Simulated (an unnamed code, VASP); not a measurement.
One calculation of InGa3P4, two programs

```xyz
8
Lattice="-2.6216 2.6216 5.3303 2.6216 -2.6216 5.3303 2.6216 2.6216 -5.3303" Properties=species:S:1:pos:R:3 pbc="T T T"
In    0.0000    0.0000    0.0000
Ga    0.0000    2.6216    2.6651
Ga    2.6216    0.0000    2.6651
Ga    0.0000    0.0000    5.3303
P     0.0000    2.6216    0.0000
P     2.6216    0.0000    0.0000
P     0.0000    0.0000    2.8561
P     0.0000    0.0000    7.8045
```

Alike in both runs: functional PBE; k mesh 4 × 4 × 4; occupations gaussian, width 0.1 eV; no spin polarisation.

The unnamed code relaxed the structure, and its values are those at the end. VASP's run is a single point on that final structure, the one shown.

```csv
,VASP,unnamed code
version,VASP 6.6.1,unnamed code
potentials or method,"VASP PAW PBE potentials, release 64 (In_d, Ga_d, P)","scalar-relativistic, plane waves, PAW"
plane-wave cutoff (eV),520,420
valence electrons in the cell,72,72
```

The unnamed code gave:

| Item | Value |
| --- | --- |
| gap on the k mesh at the Fermi level (eV) | none |
| pressure (GPa) | -0.1 |

Task: Which values does VASP return?

Result: gap on the k mesh at the Fermi level (eV): none; pressure (GPa): 0.0.

A gap of «none» marks a metal or a gap that the smearing closes. With one functional, cell and mesh, what is left measures potentials, basis and numerics.

The k mesh is coarse, so the values compare programs but aren't converged.

Time and hardware:

|  | unnamed code | VASP |
| --- | --- | --- |
| wall time | 99 s | not given |
| run on | 1 thread | 1 core |
| processor | Intel Xeon at 2.5 GHz (Skylake/Cascade Lake) | AMD EPYC 9R45 (Zen 5) |
| launch command | `dft run input.yaml --threads 1 --pin off --max-ram 2560MiB --backend cpu --events-out ev --progress --plain --runs-dir out` | `mpirun -np 1 vasp_std > vasp.out` |

Each run was timed once on a shared host, so it is rough. The unnamed code's time covers its whole relaxation, of 8 steps. The unnamed code was a development build.
